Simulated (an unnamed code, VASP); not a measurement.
# Cd3Te2: VASP beside the unnamed code

```
Cd Te
1.0
     4.77300    0.00000    0.00000
    -2.38650    4.13354    0.00000
     0.00000    0.00000   17.21781
Cd Te
6 4
Direct
  0.00000 0.00000 0.25000
  0.00000 0.00000 0.75000
  0.33333 0.66667 0.93859
  0.66667 0.33333 0.43859
  0.33333 0.66667 0.56141
  0.66667 0.33333 0.06141
  0.33333 0.66667 0.11557
  0.66667 0.33333 0.61557
  0.33333 0.66667 0.38443
  0.66667 0.33333 0.88443
```

Change from the starting cell: species swapped into the Sn3Pt2 type (P6_3/mmc, No. 194).

Alike in both runs: functional PBE; k mesh 4 × 4 × 2; occupations gaussian, width 0.2 eV; no spin polarisation.

The unnamed code relaxed the structure, and its values are those at the end. VASP's run is a single point on that final structure, the one shown.

|  | VASP | unnamed code |
| --- | --- | --- |
| version | VASP 6.6.1 | unnamed code |
| potentials or method | VASP PAW PBE potentials, release 64 (Cd, Te) | scalar-relativistic, plane waves, PAW |
| plane-wave cutoff (eV) | 520 | 420 |
| valence electrons in the cell | 96 | 184 |

```tsv
	VASP	unnamed code	unnamed code less VASP
gap on the k mesh at the Fermi level (eV)	none	none	-
pressure (GPa)	0.3	0.2	-0.11
rms of the force components (eV/Å)	0.007	0.004	-0.0038
```

A gap of «none» marks a metal or a gap that the smearing closes. With one functional, cell and mesh, what is left measures potentials, basis and numerics. VASP's potentials hold 96 valence electrons a cell and the unnamed code's 184, so a difference there can come from the potentials and not from the codes.

The k mesh is coarse, so the values compare programs but aren't converged. Neither program's run includes spin-orbit coupling.

How long it took:

|  | VASP | unnamed code |
| --- | --- | --- |
| wall time | not given | 176 s |
| run on | 1 core | 1 thread |
| processor | Intel Xeon 8259CL | Arm Neoverse V2 |
| launch command | `mpirun -np 1 vasp_std > vasp.out` | `dft run input.yaml --threads 1 --pin off --max-ram 2560MiB --backend cpu --events-out ev --progress --plain --runs-dir out` |

Each time is that of a single run on a host shared with other jobs, which can slow it. The unnamed code's time covers its whole relaxation, of 10 steps. The unnamed code was a development build. These times show the scale of the cost.
